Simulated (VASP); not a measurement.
# HfO2 (Fm-3m) in VASP: further runs

Aim: see how the results for HfO2 move with the level of theory and the settings. Levels: PBE, r2SCAN, HSE06. Tasks: single point.

Program: VASP 6.6.1. These are calculated values, not measurements. Logs are shortened: lines on timing, memory, paths and dates and some standing lists are left out, and cuts for length are marked.

## (1) The cell of the first run

The structure is cubic, space group Fm-3m (No. 225). The conventional cell has a = 5.115 Å, b = 5.115 Å, c = 5.115 Å, α = 90.00°, β = 90.00°, γ = 90.00°. Within 2.9 Å of Hf (site symmetry m-3m) lie 8 O at 2.21 Å. O (site symmetry -43m) has 4 Hf at 2.21 Å and 6 O at 2.56 Å within 2.9 Å.

## (2) Single point, PBE

Contents of INCAR:

```
  ALGO = Normal
  EDIFF = 1E-6
  ENCUT = 600
  GGA = PE
  GGA_COMPAT = False
  ISIF = 2
  ISMEAR = 0
  LASPH = True
  LCHARG = True
  LELF = True
  LREAL = False
  LVHAR = True
  LWAVE = False
  NBANDS = 18
  NELM = 120
  PREC = Accurate
  SIGMA = 0.01
```

Contents of KPOINTS:

```
k-points
0
Gamma
  4 4 4
```

Contents of POSCAR:

```
HfO2
1.0
    0.0000000000      2.5575000000      2.5575000000
    2.5575000000      0.0000000000      2.5575000000
    2.5575000000      2.5575000000      0.0000000000
Hf O
1 2
Direct
    0.0000000000      0.0000000000      0.0000000000
    0.2500000000      0.2500000000      0.2500000000
    0.7500000000      0.7500000000      0.7500000000
```

Potentials or basis: VASP PAW PBE potentials, release 64 (Hf_pv, O).

Launch:

```sh
$ cat potpaw_PBE.64/Hf_pv/POTCAR potpaw_PBE.64/O/POTCAR > POTCAR
$ mpirun -np 1 vasp_std > vasp.out
```

OUTCAR:

```text
EDIFF = 1E-6
   ENCUT = 600
   GGA = PE
   ISIF = 2
   ISMEAR = 0
   LASPH = True
   LREAL = False
   NELM = 120
   PREC = Accurate

 ion  position               nearest neighbor table
   1  0.000  0.000  0.000-   3 2.21   3 2.21   3 2.21   2 2.21   3 2.21   2 2.21   2 2.21   2 2.21

   2  0.250  0.250  0.250-   1 2.21   1 2.21   1 2.21   1 2.21
   3  0.750  0.750  0.750-   1 2.21   1 2.21   1 2.21   1 2.21

  LATTYP: Found a face centered cubic cell.
 ALAT       =     5.1150000000

  Lattice vectors:

 A1 = (   0.0000000000,   2.5575000000,   2.5575000000)
 A2 = (   2.5575000000,   0.0000000000,   2.5575000000)
 A3 = (   2.5575000000,   2.5575000000,   0.0000000000)

Analysis of symmetry for initial positions (statically):
=====================================================================
 Subroutine PRICEL returns:
 Original cell was already a primitive cell.

 Routine SETGRP: Setting up the symmetry group for a
 face centered cubic supercell.

 Subroutine GETGRP returns: Found 48 space group operations
 (whereof 48 operations were pure point group operations)
 out of a pool of 48 trial point group operations.

The static configuration has the point symmetry O_h .

Analysis of symmetry for dynamics (positions and initial velocities):
=====================================================================
 Subroutine PRICEL returns:
 Original cell was already a primitive cell.

 Routine SETGRP: Setting up the symmetry group for a
 face centered cubic supercell.

 Subroutine GETGRP returns: Found 48 space group operations
 (whereof 48 operations were pure point group operations)
 out of a pool of 48 trial point group operations.

The dynamic configuration has the point symmetry O_h .

 Subroutine INISYM returns: Found 48 space group operations
 (whereof 48 operations are pure point group operations),
 and found     1 'primitive' translations

----------------------------------------------------------------------------------------

                                     Primitive cell

  volume of cell :      33.4562

  direct lattice vectors                    reciprocal lattice vectors
     0.000000000  2.557500000  2.557500000    -0.195503421  0.195503421  0.195503421
     2.557500000  0.000000000  2.557500000     0.195503421 -0.195503421  0.195503421
     2.557500000  2.557500000  0.000000000     0.195503421  0.195503421 -0.195503421

  length of vectors
     3.616851186  3.616851186  3.616851186     0.338621859  0.338621859  0.338621859

  position of ions in fractional coordinates (direct lattice)
     0.000000000  0.000000000  0.000000000
     0.250000000  0.250000000  0.250000000
     0.750000000  0.750000000  0.750000000

  ion indices of the primitive-cell ions
   primitive index   ion index
                 1           1
                 2           2
                 3           3

----------------------------------------------------------------------------------------

 KPOINTS: k-points

Automatic generation of k-mesh.
 Grid dimensions read from file:
 generate k-points for:    4    4    4

 Generating k-lattice:

  Cartesian coordinates                     Fractional coordinates (reciprocal lattice)
    -0.048875855  0.048875855  0.048875855     0.250000000  0.000000000  0.000000000
     0.048875855 -0.048875855  0.048875855     0.000000000  0.250000000  0.000000000
     0.048875855  0.048875855 -0.048875855     0.000000000  0.000000000  0.250000000

  Length of vectors
     0.084655465  0.084655465  0.084655465

  Shift w.r.t. Gamma in fractional coordinates (k-lattice)
     0.000000000  0.000000000  0.000000000

 Subroutine IBZKPT returns following result:
 ===========================================

 Found      8 irreducible k-points:

 Following reciprocal coordinates:
            Coordinates               Weight
  0.000000  0.000000  0.000000      1.000000
  0.250000  0.000000  0.000000      8.000000
  0.500000  0.000000  0.000000      4.000000
  0.250000  0.250000  0.000000      6.000000
  0.500000  0.250000  0.000000     24.000000
 -0.250000  0.250000  0.000000     12.000000
  0.500000  0.500000  0.000000      3.000000
 -0.250000  0.500000  0.250000      6.000000
   k-points           NKPTS =      8   k-points in BZ     NKDIM =      8   number of bands    NBANDS=     18
   number of dos      NEDOS =    301   number of ions     NIONS =      3
   total plane-waves  NPLWV =  27000
   dimension x,y,z NGX =    30 NGY =   30 NGZ =   30
   dimension x,y,z NGXF=    60 NGYF=   60 NGZF=   60
   ions per type =               1   2
   NGX,Y,Z   is equivalent  to a cutoff of  13.79, 13.79, 13.79 a.u.
   NGXF,Y,Z  is equivalent  to a cutoff of  27.58, 27.58, 27.58 a.u.
 SYSTEM =  unknown system
   PREC   = accura    normal or accurate (medium, high low for compatibility)
   ISTART =      0    job   : 0-new  1-cont  2-samecut
   ICHARG =      2    charge: 1-file 2-atom 10-const
   ISPIN  =      1    spin polarized calculation?
   LNONCOLLINEAR =      F non collinear calculations
   LSORBIT =      F    spin-orbit coupling
   LASPH  =      T    aspherical Exc in radial PAW
   ENCUT  =  600.0 eV  44.10 Ry    6.64 a.u.   7.22  7.22  7.22*2*pi/ulx,y,z
   NELM   =    120;   NELMIN=  2; NELMDL= -5     # of ELM steps
   EDIFF  = 0.1E-05   stopping-criterion for ELM
   LREAL  =      F    real-space projection
   EDIFFG = 0.1E-04   stopping-criterion for IOM
   NSW    =      0    number of steps for IOM
   IBRION =     -1    ionic relax: 0-MD 1-quasi-New 2-CG
   NFREE  =      0    steps in history (QN), initial steepest desc. (CG)
   ISIF   =      2    stress and relaxation
   ISYM   =      2    0-nonsym 1-usesym 2-fastsym
   POTIM  = 0.5000    time-step for ionic-motion
   TEBEG  =    0.0;   TEEND  =   0.0 temperature during run
   PSTRESS=    0.0 pullay stress
   NELECT =      22.0000    total number of electrons
   NUPDOWN=      -1.0000    fix difference up-down
   EMIN   =  10.00;   EMAX   =-10.00  energy-range for DOS
   EFERMI =   0.00;   METHOD = LEGACY
   ISMEAR =     0;   SIGMA  =   0.01  broadening in eV -4-tet -1-fermi 0-gaus
   EFERMI_NEDOS =   21; number of points for ismear=-14 and -15
   IALGO  =     38    algorithm
   IMIX   =      4    mixing-type and parameters
     AMIX     =   0.40;   BMIX     =  1.00
     AMIX_MAG =   1.60;   BMIX_MAG =  1.00
  volume/ion in A,a.u.               =      11.15        75.26
  Fermi-wavevector in a.u.,A,eV,Ry     =   1.423607  2.690227 27.574337  2.026657
  Thomas-Fermi vector in A             =   2.544186
   LORBIT       =      0    0 simple, 1 ext, 2 COOP (PROOUT), +10 PAW based schemes
   GGA     = PE    functional components
   LHFCALC =     F    Hartree Fock is set to
   AEXX    =    0.0000 exact exchange contribution
   IVDW    =     0    specifies the selected vdW correction
   LEPSILON=     F    determine dielectric tensor
   LRPA    =     F    only Hartree local field effects (RPA)
 non-spin polarized calculation
 Gauss-broadening in eV      SIGMA  =   0.01
  energy-cutoff  :      600.00
  volume of cell :       33.46
 maximum number of plane-waves:      1139
 NGX is ok and might be reduce to    30
   NGX = 15   NGY = 15   NGZ = 15

 number of electron      21.9999993 magnetization

 Free energy of the ion-electron system (eV)
  ---------------------------------------------------
  ext. energy  EPLUGINS =         0.00000000
  ---------------------------------------------------
  free energy    TOTEN  =       -30.23793880 eV

  energy without entropy =      -30.23793880  energy(sigma->0) =      -30.23793880

 E-fermi :   4.1166     XC(G=0): -11.6970

 val. band max:        4.0529914566   @ k =   0.5000   0.5000   0.0000
 cond. band min:       7.7833519703   @ k =   0.5000   0.5000   0.0000
 fundamental gap:      3.7303605137
 Fermi energy:         4.1166346557

 k-point     1 :       0.0000    0.0000    0.0000
  band No.  band energies     occupation
      1     -25.7574      2.00000
      2     -25.7574      2.00000
      3     -25.7574      2.00000
      4     -14.5146      2.00000
      5     -11.6139      2.00000
      6      -1.1287      2.00000
[... 10 lines left out ...]
     17      14.1432      0.00000
     18      17.3878      0.00000

 k-point     2 :       0.2500    0.0000    0.0000
  band No.  band energies     occupation
      1     -25.9540      2.00000
      2     -25.7795      2.00000
      3     -25.7795      2.00000
      4     -13.8548      2.00000
      5     -12.0997      2.00000
      6      -0.6222      2.00000
[... 10 lines left out ...]
     17      13.4414      0.00000
     18      16.4491      0.00000

 k-point     3 :       0.5000    0.0000    0.0000
  band No.  band energies     occupation
      1     -26.1381      2.00000
      2     -25.8016      2.00000
      3     -25.8016      2.00000
      4     -13.3208      2.00000
      5     -12.3223      2.00000
      6      -0.1171      2.00000
[... 10 lines left out ...]
     17      13.1499      0.00000
     18      16.2143      0.00000

 k-point     4 :       0.2500    0.2500    0.0000
  band No.  band energies     occupation
      1     -25.9679      2.00000
      2     -25.8121      2.00000
      3     -25.8121      2.00000
      4     -13.5810      2.00000
      5     -12.2808      2.00000
      6      -0.4932      2.00000
[... 10 lines left out ...]
     17      12.8175      0.00000
     18      17.1775      0.00000

 k-point     5 :       0.5000    0.2500    0.0000
  band No.  band energies     occupation
      1     -26.0853      2.00000
      2     -25.9025      2.00000
      3     -25.8341      2.00000
      4     -12.9304      2.00000
      5     -12.5545      2.00000
      6      -1.0876      2.00000
[... 10 lines left out ...]
     17      14.9913      0.00000
     18      17.0017      0.00000

 k-point     6 :      -0.2500    0.2500    0.0000
  band No.  band energies     occupation
      1     -26.0304      2.00000
      2     -25.9149      2.00000
      3     -25.8018      2.00000
      4     -13.1502      2.00000
      5     -12.4775      2.00000
      6      -0.7743      2.00000
[... 10 lines left out ...]
     17      14.6485      0.00000
     18      16.8023      0.00000

 k-point     7 :       0.5000    0.5000    0.0000
  band No.  band energies     occupation
      1     -26.1600      2.00000
      2     -25.8664      2.00000
      3     -25.8664      2.00000
      4     -12.8268      2.00000
      5     -12.4952      2.00000
      6      -2.2449      2.00000
[... 10 lines left out ...]
     17      16.9613      0.00000
     18      17.2898      0.00000

 k-point     8 :      -0.2500    0.5000    0.2500
  band No.  band energies     occupation
      1     -26.0158      2.00000
      2     -26.0158      2.00000
      3     -25.8682      2.00000
      4     -12.6568      2.00000
      5     -12.6568      2.00000
      6      -1.1216      2.00000
[... 10 lines left out ...]
     17      16.7609      0.00000
     18      17.3051      0.00000

------------------------ aborting loop because EDIFF is reached ----------------------------------------

  FORCE on cell =-STRESS in cart. coord.  units (eV):
  Direction    XX          YY          ZZ          XY          YZ          ZX
  --------------------------------------------------------------------------------------
  -------------------------------------------------------------------------------------
  Total       -1.3002245     -1.3002245     -1.3002245     -0.0000000      0.0000000      0.0000000
  in kB      -62.2661483    -62.2661483    -62.2661483     -0.0000000      0.0000000      0.0000000
  external PRESSURE =     -62.2661483 kB  Pullay stress =       0.0000000 kB

 VOLUME and BASIS-vectors are now :
 -----------------------------------------------------------------------------
  energy-cutoff  :      600.00
  volume of cell :       33.46
      direct lattice vectors                 reciprocal lattice vectors
     0.000000000  2.557500000  2.557500000    -0.195503421  0.195503421  0.195503421
     2.557500000  0.000000000  2.557500000     0.195503421 -0.195503421  0.195503421
     2.557500000  2.557500000  0.000000000     0.195503421  0.195503421 -0.195503421

 POSITION                                       TOTAL-FORCE (eV/Angst)
 -----------------------------------------------------------------------------------
      0.00000      0.00000      0.00000        -0.000000     -0.000000     -0.000000
      1.27875      1.27875      1.27875         0.000000      0.000000      0.000000
      3.83625      3.83625      3.83625        -0.000000     -0.000000     -0.000000
 -----------------------------------------------------------------------------------
    total drift:                                0.000000     -0.000000      0.000000

  FREE ENERGIE OF THE ION-ELECTRON SYSTEM (eV)
  ---------------------------------------------------
  free  energy   TOTEN  =       -30.2379388037 eV

  energy  without entropy=      -30.2379388037  energy(sigma->0) =      -30.23793880
```

It took 9.3 s on 1 thread of Intel Xeon (Emerald Rapids), shared host; peak memory 0.17 GiB.

What came out:

```
Free energy            : -30.2379 eV
Pressure               : -6.2 GPa
Band gap on the k mesh : 3.73 eV
```

Caveat: the k points lie up to 0.53 Å⁻¹ apart; spin-orbit coupling is left out, which moves the levels of the heavy elements.

## (3) Single point, r2SCAN

POSCAR is that of step 2.

Contents of INCAR.step1:

```
PREC = Accurate
ENCUT = 660
ISMEAR = 0
SIGMA = 0.01
LREAL = False
LASPH = True
NELM = 120
NBANDS = 18
GGA = PE
ALGO = Normal
EDIFF = 1E-5
LWAVE = True
LCHARG = False
GGA_COMPAT = False
```

Contents of INCAR.step2:

```
PREC = Accurate
ENCUT = 660
EDIFF = 1E-6
ISMEAR = 0
SIGMA = 0.01
LREAL = False
LASPH = True
NELM = 120
ALGO = Normal
ISIF = 2
LWAVE = False
LCHARG = False
METAGGA = R2SCAN
LMIXTAU = True
NBANDS = 18
ISTART = 1
GGA_COMPAT = False
```

Contents of KPOINTS:

```
Automatic mesh
0
Gamma
  4 4 4
```

Potentials or basis: VASP PAW PBE potentials, release 64 (Hf_pv, O).

Launch:

```sh
$ cat potpaw_PBE.64/Hf_pv/POTCAR potpaw_PBE.64/O/POTCAR > POTCAR
$ cp INCAR.step1 INCAR
$ mpirun -np 1 vasp_std > vasp.out
$ cp INCAR.step2 INCAR
$ mpirun -np 1 vasp_std > vasp.out
```

Wall time 44 s (1 thread of Intel Xeon (Emerald Rapids), shared host); peak memory 0.17 GiB.

It converged, with:

| Property | Result |
| --- | --- |
| Free energy | -68.5056 eV |
| Pressure | -12.4 GPa |
| Band gap on the k mesh | 4.22 eV |

Levels at points of the mesh, in eV from the valence-band top:
```
           k point  band 9  band 10  band 11  band 12  band 13  band 14
(0.00, 0.00, 0.00)   -0.62    -0.62    -0.62     4.33     4.33     6.25
(0.50, 0.00, 0.00)   -2.75    -1.86    -1.86     4.99     4.99     7.24
(0.50, 0.50, 0.00)   -1.51    -1.51     0.00     4.22     5.86     6.92
```

Caveat: the k points lie up to 0.53 Å⁻¹ apart; the PAW data sets were made with another functional, which shifts forces and pressure a little; spin-orbit coupling is left out, which moves the levels of the heavy elements. r2SCAN opens gaps a little over a GGA but as a rule still falls short of measured ones.

(Part 1 of 2 ends here.)
